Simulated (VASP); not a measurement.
# Ti (P6/mmm) in VASP: single point with r2SCAN

Aim: the single point of Ti with r2SCAN.

Program: VASP 6.6.1. These are calculated values, not measurements. Logs are shortened: lines on timing, memory, paths and dates and some standing lists are left out, and cuts for length are marked.

## (1) The cell of the first run

It takes space group P6/mmm (No. 191, hexagonal). The conventional cell has a = 2.775 Å, b = 2.775 Å, c = 2.593 Å, α = 90.00°, β = 90.00°, γ = 120.00°. Ti (site symmetry 6/mmm) has 8 Ti at 2.59 to 2.78 Å within 3.4 Å.

This isn't the form of Ti at room conditions, which is hcp.

## (2) Single point, r2SCAN

Input file POSCAR:

```
Ti
1.0
    2.7753562304      0.0000000000      0.0000000000
   -1.3876781152      2.4035290001      0.0000000000
    0.0000000000      0.0000000000      2.5932234778
Ti
1
Direct
    0.0000000000      0.0000000000      0.0000000000
```

Input file INCAR.step1:

```
SYSTEM = Ti
PREC = Accurate
ENCUT = 550
ISMEAR = 0
SIGMA = 0.1
LREAL = .FALSE.
LASPH = .TRUE.
NELM = 120
NBANDS = 12
GGA = PE
ALGO = Normal
EDIFF = 1E-5
LWAVE = .TRUE.
LCHARG = .FALSE.
GGA_COMPAT = .FALSE.
```

Input file INCAR.step2:

```
SYSTEM = Ti
PREC = Accurate
ENCUT = 550
EDIFF = 1E-6
ISMEAR = 0
SIGMA = 0.1
LREAL = .FALSE.
LASPH = .TRUE.
NELM = 120
ALGO = Normal
ISIF = 2
LWAVE = .FALSE.
LCHARG = .FALSE.
METAGGA = R2SCAN
LMIXTAU = .TRUE.
NBANDS = 12
ISTART = 1
GGA_COMPAT = .FALSE.
```

Input file KPOINTS:

```
Automatic mesh
0
G
  9 9 8
  0 0 0
```

Potentials or basis: VASP PAW PBE potentials, release 64 (Ti_sv).

The run is started by

```console
$ cat potpaw_PBE.64/Ti_sv/POTCAR > POTCAR
$ cp INCAR.step1 INCAR
$ mpirun -np 1 vasp_std > vasp.out
$ cp INCAR.step2 INCAR
$ mpirun -np 1 vasp_std > vasp.out
```

OUTCAR:

```text
SYSTEM = Ti
   PREC = Accurate
   ENCUT = 550
   EDIFF = 1E-6
   ISMEAR = 0
   LREAL = .FALSE.
   LASPH = .TRUE.
   NELM = 120
   ISIF = 2
   METAGGA = R2SCAN
   ISTART = 1

 ion  position               nearest neighbor table
   1  0.000  0.000  0.000-

  LATTYP: Found a hexagonal cell.
 ALAT       =     2.7753562304
 C/A-ratio  =     0.9343750000

  Lattice vectors:

 A1 = (   2.7753562304,   0.0000000000,   0.0000000000)
 A2 = (  -1.3876781152,   2.4035290001,   0.0000000000)
 A3 = (   0.0000000000,   0.0000000000,   2.5932234778)

Analysis of symmetry for initial positions (statically):
=====================================================================
 Subroutine PRICEL returns:
 Original cell was already a primitive cell.

 Routine SETGRP: Setting up the symmetry group for a
 hexagonal supercell.

 Subroutine GETGRP returns: Found 24 space group operations
 (whereof 24 operations were pure point group operations)
 out of a pool of 24 trial point group operations.

The static configuration has the point symmetry D_6h.

Analysis of symmetry for dynamics (positions and initial velocities):
=====================================================================
 Subroutine PRICEL returns:
 Original cell was already a primitive cell.

 Routine SETGRP: Setting up the symmetry group for a
 hexagonal supercell.

 Subroutine GETGRP returns: Found 24 space group operations
 (whereof 24 operations were pure point group operations)
 out of a pool of 24 trial point group operations.

The dynamic configuration has the point symmetry D_6h.

 Subroutine INISYM returns: Found 24 space group operations
 (whereof 24 operations are pure point group operations),
 and found     1 'primitive' translations

----------------------------------------------------------------------------------------

                                     Primitive cell

  volume of cell :      17.2985

  direct lattice vectors                    reciprocal lattice vectors
     2.775356230  0.000000000  0.000000000     0.360314106  0.208027446  0.000000000
    -1.387678115  2.403529000  0.000000000     0.000000000  0.416054893  0.000000000
     0.000000000  0.000000000  2.593223478     0.000000000  0.000000000  0.385620448

  length of vectors
     2.775356230  2.775356230  2.593223478     0.416054893  0.416054893  0.385620448

  position of ions in fractional coordinates (direct lattice)
     0.000000000  0.000000000  0.000000000

  ion indices of the primitive-cell ions
   primitive index   ion index
                 1           1

----------------------------------------------------------------------------------------

 KPOINTS: Automatic mesh

Automatic generation of k-mesh.
 Grid dimensions read from file:
 generate k-points for:    9    9    8

 Generating k-lattice:

  Cartesian coordinates                     Fractional coordinates (reciprocal lattice)
     0.040034901  0.023114161  0.000000000     0.111111111 -0.000000000  0.000000000
     0.000000000  0.046228321  0.000000000     0.000000000  0.111111111  0.000000000
     0.000000000  0.000000000  0.048202556     0.000000000  0.000000000  0.125000000

  Length of vectors
     0.046228321  0.046228321  0.048202556

  Shift w.r.t. Gamma in fractional coordinates (k-lattice)
     0.000000000  0.000000000  0.000000000

 Subroutine IBZKPT returns following result:
 ===========================================

 Found     60 irreducible k-points:

 Following reciprocal coordinates:
            Coordinates               Weight
  0.000000  0.000000  0.000000      1.000000
  0.111111 -0.000000  0.000000      6.000000
  0.222222 -0.000000  0.000000      6.000000
  0.333333  0.000000  0.000000      6.000000
  0.444444 -0.000000  0.000000      6.000000
  0.111111  0.111111  0.000000      6.000000
[... 16 lines left out ...]
  0.333333  0.222222  0.125000     24.000000
  0.333333  0.333333  0.125000      4.000000
 [... further k-points ...]
   k-points           NKPTS =     60   k-points in BZ     NKDIM =     60   number of bands    NBANDS=     12
   number of dos      NEDOS =    301   number of ions     NIONS =      1
   total plane-waves  NPLWV =  11520
   dimension x,y,z NGX =    24 NGY =   24 NGZ =   20
   dimension x,y,z NGXF=    48 NGYF=   48 NGZF=   40
   ions per type =               1
   NGX,Y,Z   is equivalent  to a cutoff of  14.38, 14.38, 12.82 a.u.
   NGXF,Y,Z  is equivalent  to a cutoff of  28.75, 28.75, 25.64 a.u.
 SYSTEM =  Ti
   PREC   = accura    normal or accurate (medium, high low for compatibility)
   ISTART =      1    job   : 0-new  1-cont  2-samecut
   ICHARG =      0    charge: 1-file 2-atom 10-const
   ISPIN  =      1    spin polarized calculation?
   LNONCOLLINEAR =      F non collinear calculations
   LSORBIT =      F    spin-orbit coupling
   LASPH  =      T    aspherical Exc in radial PAW
   ENCUT  =  550.0 eV  40.42 Ry    6.36 a.u.   5.31  5.31  4.96*2*pi/ulx,y,z
   NELM   =    120;   NELMIN=  2; NELMDL=  0     # of ELM steps
   EDIFF  = 0.1E-05   stopping-criterion for ELM
   LREAL  =      F    real-space projection
   EDIFFG = 0.1E-04   stopping-criterion for IOM
   NSW    =      0    number of steps for IOM
   IBRION =     -1    ionic relax: 0-MD 1-quasi-New 2-CG
   NFREE  =      0    steps in history (QN), initial steepest desc. (CG)
   ISIF   =      2    stress and relaxation
   ISYM   =      2    0-nonsym 1-usesym 2-fastsym
   POTIM  = 0.5000    time-step for ionic-motion
   TEBEG  =    0.0;   TEEND  =   0.0 temperature during run
   PSTRESS=    0.0 pullay stress
   NELECT =      12.0000    total number of electrons
   NUPDOWN=      -1.0000    fix difference up-down
   EMIN   =  10.00;   EMAX   =-10.00  energy-range for DOS
   EFERMI =   0.00;   METHOD = LEGACY
   ISMEAR =     0;   SIGMA  =   0.10  broadening in eV -4-tet -1-fermi 0-gaus
   EFERMI_NEDOS =   21; number of points for ismear=-14 and -15
   IALGO  =     38    algorithm
   IMIX   =      4    mixing-type and parameters
     AMIX     =   0.40;   BMIX     =  1.00
     AMIX_MAG =   1.60;   BMIX_MAG =  1.00
  volume/ion in A,a.u.               =      17.30       116.74
  Fermi-wavevector in a.u.,A,eV,Ry     =   1.449214  2.738618 28.575250  2.100222
  Thomas-Fermi vector in A             =   2.566966
   LORBIT       =      0    0 simple, 1 ext, 2 COOP (PROOUT), +10 PAW based schemes
   METAGGA = R2SCAN    functional components
   LHFCALC =     F    Hartree Fock is set to
   AEXX    =    0.0000 exact exchange contribution
   IVDW    =     0    specifies the selected vdW correction
   LEPSILON=     F    determine dielectric tensor
   LRPA    =     F    only Hartree local field effects (RPA)
 non-spin polarized calculation
 Gauss-broadening in eV      SIGMA  =   0.10
  energy-cutoff  :      550.00
  volume of cell :       17.30
 maximum number of plane-waves:       525
 NGX is ok and might be reduce to    24

 number of electron      12.0000000 magnetization

 Free energy of the ion-electron system (eV)
  ---------------------------------------------------
  ext. energy  EPLUGINS =         0.00000000
  ---------------------------------------------------
  free energy    TOTEN  =       -12.50748665 eV

  energy without entropy =      -12.49592482  energy(sigma->0) =      -12.50170573

 E-fermi :   8.1063     XC(G=0): -12.3669

 val. band max:        8.1049850858   @ k =   0.4444   0.1111   0.1250
 cond. band min:       8.1314486088   @ k =   0.2222   0.1111   0.1250
 fundamental gap:      0.0264635230
 Fermi energy:         8.1063162776

 k-point     1 :       0.0000    0.0000    0.0000
  band No.  band energies     occupation
      1     -50.7643      2.00000
      2     -25.4960      2.00000
      3     -25.4762      2.00000
      4     -25.4762      2.00000
      5       1.9312      2.00000
      6       6.7509      2.00000
      7       9.3647      0.00000
      8       9.3647      0.00000
      9      12.5004      0.00000
     10      12.5004      0.00000
     11      24.2931      0.00000
     12      25.2146      0.00000

 k-point     2 :       0.1111   -0.0000    0.0000
  band No.  band energies     occupation
      1     -50.7470      2.00000
      2     -25.5775      2.00000
      3     -25.4983      2.00000
      4     -25.4856      2.00000
      5       2.3355      2.00000
      6       6.8946      2.00000
      7       9.0133      0.00000
      8       9.6624      0.00000
      9      12.2421      0.00000
     10      12.4575      0.00000
     11      24.2377      0.00000
     12      25.8585      0.00000

 k-point     3 :       0.2222   -0.0000    0.0000
  band No.  band energies     occupation
      1     -50.7030      2.00000
      2     -25.8294      2.00000
      3     -25.5540      2.00000
      4     -25.4591      2.00000
      5       3.4316      2.00000
      6       7.2055      2.00000
      7       8.3394      0.00098
      8      10.4839      0.00000
      9      11.6546      0.00000
     10      12.3504      0.00000
     11      22.2108      0.00000
     12      26.0925      0.00000

 k-point     4 :       0.3333    0.0000    0.0000
  band No.  band energies     occupation
      1     -50.6525      2.00000
      2     -26.1083      2.00000
      3     -25.6168      2.00000
      4     -25.4289      2.00000
      5       4.7946      2.00000
      6       7.2142      2.00000
      7       8.2624      0.02732
      8      11.0725      0.00000
      9      11.5843      0.00000
     10      12.2310      0.00000
     11      19.1884      0.00000
     12      23.9971      0.00000

 k-point     5 :       0.4444   -0.0000    0.0000
  band No.  band energies     occupation
      1     -50.6193      2.00000
      2     -26.2865      2.00000
      3     -25.6573      2.00000
      4     -25.4091      2.00000
      5       5.5196      2.00000
      6       7.4169      2.00000
      7       8.5770      0.00000
      8      10.7291      0.00000
      9      12.1544      0.00000
     10      12.4583      0.00000
     11      17.0710      0.00000
     12      22.6650      0.00000
[... 228 lines left out ...]
      1     -50.5895      2.00000
      2     -26.2562      2.00000
      3     -25.7115      2.00000
      4     -25.5452      2.00000
      5       6.1132      2.00000
      6       7.7763      2.00000
      7       8.1050      1.01502
      8      11.0507      0.00000
      9      11.5067      0.00000
     10      13.3986      0.00000
     11      16.6580      0.00000
     12      21.4673      0.00000

 k-point    22 :       0.2222    0.2222    0.1250
  band No.  band energies     occupation
      1     -50.6091      2.00000
      2     -26.0998      2.00000
      3     -25.7430      2.00000
      4     -25.5585      2.00000
      5       5.9438      2.00000
      6       7.4245      2.00000
      7       8.1915      0.22848
      8      10.5834      0.00000
      9      11.4250      0.00000
     10      12.9255      0.00000
     11      19.7130      0.00000
     12      19.9499      0.00000

 k-point    23 :       0.3333    0.2222    0.1250
  band No.  band energies     occupation
      1     -50.5839      2.00000
      2     -26.1605      2.00000
      3     -25.8514      2.00000
      4     -25.5414      2.00000
      5       6.7697      2.00000
      6       7.4470      2.00000
      7       8.2545      0.03618
      8      10.6348      0.00000
      9      11.1213      0.00000
     10      14.3363      0.00000
     11      17.1530      0.00000
     12      18.9235      0.00000

 k-point    24 :       0.3333    0.3333    0.1250
  band No.  band energies     occupation
      1     -50.5751      2.00000
      2     -26.0364      2.00000
      3     -26.0364      2.00000
      4     -25.5354      2.00000
      5       7.3602      2.00000
      6       7.3602      2.00000
      7       8.2352      0.06826
      8      10.7264      0.00000
      9      10.7264      0.00000
     10      16.2039      0.00000
     11      16.2039      0.00000
     12      17.0483      0.00000

 [... further k-points ...]

------------------------ aborting loop because EDIFF is reached ----------------------------------------

  FORCE on cell =-STRESS in cart. coord.  units (eV):
  Direction    XX          YY          ZZ          XY          YZ          ZX
  --------------------------------------------------------------------------------------
  -------------------------------------------------------------------------------------
  Total       -0.2928581     -0.2928581      0.9419436      0.0000000      0.0000000      0.0000000
  in kB      -27.1243784    -27.1243784     87.2423626      0.0000000      0.0000000      0.0000000
  external PRESSURE =      10.9978686 kB  Pullay stress =       0.0000000 kB

 VOLUME and BASIS-vectors are now :
 -----------------------------------------------------------------------------
  energy-cutoff  :      550.00
  volume of cell :       17.30
      direct lattice vectors                 reciprocal lattice vectors
     2.775356230  0.000000000  0.000000000     0.360314106  0.208027446  0.000000000
    -1.387678115  2.403529000  0.000000000     0.000000000  0.416054893  0.000000000
     0.000000000  0.000000000  2.593223478     0.000000000  0.000000000  0.385620448

 POSITION                                       TOTAL-FORCE (eV/Angst)
 -----------------------------------------------------------------------------------
      0.00000      0.00000      0.00000        -0.000000      0.000000      0.000000
 -----------------------------------------------------------------------------------
    total drift:                                0.000000      0.000000      0.000000

  FREE ENERGIE OF THE ION-ELECTRON SYSTEM (eV)
  ---------------------------------------------------
  free  energy   TOTEN  =       -12.5074866475 eV

  energy  without entropy=      -12.4959248167  energy(sigma->0) =      -12.50170573
```

Wall time 35 s (1 thread of AMD EPYC 7R13, shared host); peak memory 0.14 GiB.

What came out:

```yaml
Free_energy: -12.5075 eV
Pressure: 1.1 GPa
Band_gap_on_the_k_mesh: zero (bands 6 and 7 overlap by 1.11 eV)
```

Caveat: the stress differs along the axes, from -3 to 9 GPa; the PAW data sets were made with another functional, which shifts forces and pressure a little.

The gap in the log of VASP goes by the Fermi energy; the results here count the filled bands.